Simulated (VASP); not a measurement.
Input of a VASP 6.6.1 run:

INCAR

```
PREC     = Accurate       # precision mode
ENCUT    = 520            # plane-wave cutoff, eV
EDIFF    = 1E-6           # SCF threshold, eV
ISMEAR   = -1             # smearing method
SIGMA    = 0.05           # smearing width, eV
LREAL    = False          # projectors in reciprocal space
LASPH    = True           # aspherical terms in the spheres
NELM     = 60             # most SCF steps
ALGO     = Normal         # electronic algorithm
ISIF     = 2              # what is computed and relaxed
LWAVE    = False          # write WAVECAR
LCHARG   = False          # write CHGCAR
GGA      = PE             # functional
NBANDS   = 25             # bands
```

File KPOINTS:

```
Automatic mesh
0
Gamma
  7 7 4
```

Contents of POSCAR:

```
CuO
1.0
    2.8795009639      0.0000000000      0.0000000000
    0.0390727580      2.8792794796      0.0000000000
    0.0174953863      0.0172449008      5.1763391994
Cu O
2 2
Direct
    0.0000000000      0.5000000000      0.0000000000
    0.5000000000      0.0000000000      0.5000000000
    0.9984239700      0.0016717800      0.7498871000
    0.0015760300      0.9983282200      0.2501129000
```

Potentials or basis: VASP PAW PBE potentials, release 64 (Cu, O).

The run is started by

```sh
$ cat potpaw_PBE.64/Cu/POTCAR potpaw_PBE.64/O/POTCAR > POTCAR
$ mpirun -np 1 vasp_std > vasp.out
```

Q: Predict the pressure.

A: 6.6 GPa.

Q: Predict the band gap on the k mesh.

A: Zero (bands 17 and 18 overlap by 1.12 eV).

Q: Estimate the largest force.

A: 0.013 eV/Å.

Stress tensor (GPa, compression positive):
```
 7.02 -0.03  0.00
-0.03  6.97  0.02
 0.00  0.02  5.72
```

Caveat: the cell stands under pressure; semilocal functionals often make such compounds metallic where correlation or magnetic order opens a gap, which also shifts bond lengths. With open d or f shells a metallic result of PBE can be an artefact of self-interaction; +U or a hybrid may open a gap.

Time and hardware: the PBE single point behind this (4 atoms in its input) took 40 s (wall time) on one MPI rank of Intel Xeon 6975P-C (Granite Rapids). The host was shared with other jobs.
